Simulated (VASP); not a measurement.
## Cr: single point with PBE+D3(BJ)

Cr:

```
Cr
1.0
     2.67763    0.00000    0.00000
    -1.33881    2.31890    0.00000
     0.00000    0.00000    7.46695
Cr
4
Direct
  0.00000 0.00000 0.00000
  0.33333 0.66667 0.25000
  0.00000 0.00000 0.50000
  0.66667 0.33333 0.75000
```

- Program: VASP 6.6.1
- Task: single point
- Functional: PBE
- Dispersion: D3(BJ)
- Potentials or basis: VASP PAW PBE potentials, release 64 (Cr_pv)
- Cutoff: 520 eV
- k mesh: 18 × 18 × 6
- Occupations: gaussian, width 0.1 eV
- Spin: no spin polarisation

The pressure is -0.5 GPa, the band gap on the k mesh is zero (band 24 reaches 11.49 eV, above the bottom of band 25 at 10.48 eV) and the dispersion energy per atom is -0.493 eV.

Stress tensor (GPa, compression positive):
```
-0.35  0.00  0.00
 0.00 -0.35  0.00
 0.00  0.00 -0.67
```

Levels at points of the mesh, in eV from the Fermi level:
```
           k point  band 20  band 21  band 22  band 23  band 24  band 25  band 26  band 27  band 28  band 29
(0.00, 0.00, 0.00)    -1.25    -0.45    -0.36    -0.36    -0.35    -0.35    -0.35     0.49     0.49     0.64
(0.50, 0.00, 0.00)    -1.51    -1.26    -0.78     0.25     0.35     0.66     1.35     1.82     1.95     2.06
(0.00, 0.00, 0.50)    -0.99    -0.91    -0.91    -0.91    -0.91     0.19     0.19     0.98     0.98     1.06
(0.50, 0.00, 0.50)    -1.05    -1.03    -1.03     0.11     0.11     0.87     0.87     1.86     1.86     1.87
```

Run time: 110 s on 1 thread of AMD EPYC 9R45 96-Core Processor (Zen 5), with other jobs on the host, peak memory 0.25 GiB.

Caveat: the run has no spin polarisation; pairwise dispersion overbinds metals, which lowers pressure and volume. Spin polarisation is off, so any magnetic state and its effect on volume and gap are missing.
